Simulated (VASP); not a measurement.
The system is KBr.

```
K Br
1.0
     0.00000    3.68830    3.68830
     3.75432    0.00000    3.68830
     3.75432    3.68830    0.00000
K Br
1 1
Direct
  0.00000 0.00000 0.00000
  0.25000 0.25000 0.25000
```

This cell differs from its parent crystal: uniaxial x strain +1.8%.

Base run:

- Program: VASP 6.6.1
- Functional: HSE06
- Potentials or basis: VASP PAW PBE potentials, release 64 (K_sv, Br)
- Cutoff: 520 eV
- k mesh: 4 × 4 × 4
- Occupations: gaussian, width 0.01 eV
- Spin: no spin polarisation

Its results: band gap on the k mesh 5.35 eV (least direct gap 5.36 eV); pressure 0.0 GPa.

The run is repeated on the same cell with these changes: functional from HSE06 to r2SCAN; k mesh from 4 × 4 × 4 to 6 × 6 × 6. What comes out?

Band gap on the k mesh 4.81 eV (least direct gap 4.82 eV); pressure -0.2 GPa.

Several settings changed at once.

Caveats: the structure was generated, so it needn't be the stable form of KBr; the PAW data sets were made with another functional, which shifts forces and pressure a little.

A k mesh can miss the band edges.

Wall time of the runs with 2 atoms in the input: r2SCAN single point, 2.7 min; HSE06 single point, 17 min. They ran on one MPI rank of Intel Xeon Platinum 8259CL (Skylake/Cascade Lake). Launch command: `mpirun -np 1 vasp_std > vasp.out`. Each time covers all that its run computed. The hosts were shared, so the times are rough.
